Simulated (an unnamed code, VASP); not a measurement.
ZnSe in VASP and in the unnamed code

The input INCAR:

```
SYSTEM = ZnSe
PREC = Accurate ; ENCUT = 520
EDIFF = 1E-6 ; ISMEAR = -1
SIGMA = 0.02 ; LREAL = .FALSE.
LASPH = .TRUE. ; NELM = 100
ALGO = Normal ; ISIF = 2
LWAVE = .FALSE. ; LCHARG = .FALSE.
GGA = PE ; NBANDS = 36
```

KPOINTS

```
Automatic mesh
0
G
  6 5 1
  0 0 0
```

The input POSCAR:

```
ZnSe
1.0
    4.0536314815      0.0000000000      0.0000000000
    0.0000000000      5.7327006180      0.0000000000
    0.0000000000      0.0000000000     20.0536000000
Zn Se
3 3
Direct
    0.2500000000      0.0848345194      0.4199805601
    0.7500000000      0.6656807882      0.4999999968
    0.2500000000      0.0848345081      0.5800194450
    0.7500000000      0.8792141387      0.3917871369
    0.2500000000      0.4062219200      0.5000000020
    0.7500000000      0.8792141256      0.6082128592
```

Input for the unnamed code:

```yaml
crystal:
  lattice:
    - [4.0536314815, 0.0, 0.0]
    - [0.0, 5.732700618, 0.0]
    - [0.0, 0.0, 20.0536]
  atoms:
    - { symbol: Zn, position: [0.25, 0.0848345194, 0.4199805601] }
    - { symbol: Se, position: [0.75, 0.8792141387, 0.3917871369] }
    - { symbol: Zn, position: [0.75, 0.6656807882, 0.4999999968] }
    - { symbol: Se, position: [0.25, 0.40622192, 0.500000002] }
    - { symbol: Zn, position: [0.25, 0.0848345081, 0.580019445] }
    - { symbol: Se, position: [0.75, 0.8792141256, 0.6082128592] }
kpoints:
  mp_grid: { grid: [6, 5, 1] }
scf:
  occupations: { method: fermi_dirac, width: 0.02 }
hamiltonian:
  xc: pbe
  pseudopotentials: { kind: paw }
output:
  forces: true
  stress: true
  eigenvalues: true
  core_levels:
    shells: { Zn: ["2p"] }
    counted_from: conduction_bottom
    add_spin: false
```

Alike in both runs: task single point; functional PBE; k mesh 6 × 5 × 1; occupations fermi-dirac, width 0.02 eV; no spin polarisation.

```csv
,VASP,unnamed code
version,VASP 6.6.1,unnamed code
potentials or method,"VASP PAW PBE potentials, release 64 (Zn, Se)","PAW with the unnamed code's default frozen-core files, scalar-relativistic"
plane-wave cutoff (eV),520,420
valence electrons in the cell,54,84
```

|  | VASP | unnamed code | unnamed code less VASP |
| --- | --- | --- | --- |
| gap on the k mesh at the Fermi level (eV) | 1.91 | 1.91 | +0.001 |
| rms of the force components (eV/Å) | 0.011 | 0.001 | -0.0100 |

The functional is the same, so the differences come from potentials, cutoffs and numerics. VASP's potentials hold 54 valence electrons a cell and the unnamed code's 84, so a difference there can come from the potentials and not from the codes.

Time and hardware:

|  | VASP | unnamed code |
| --- | --- | --- |
| wall time | not given | 31 s |
| run on | 1 core | 2 threads |
| processor | AMD EPYC 7R13 (Zen 3) | Intel Xeon 6975P-C (Granite Rapids) |
| launch command | `mpirun -np 1 vasp_std > vasp.out` | `dft run input.yaml --threads 2 --pin off --max-ram 4096MiB --backend cpu --events-out ev --progress --plain --runs-dir out` |

Each time is that of a single run on a host shared with other jobs, which can slow it. A run may also have computed things that aren't shown. The unnamed code was a development build. These times show the scale of the cost.
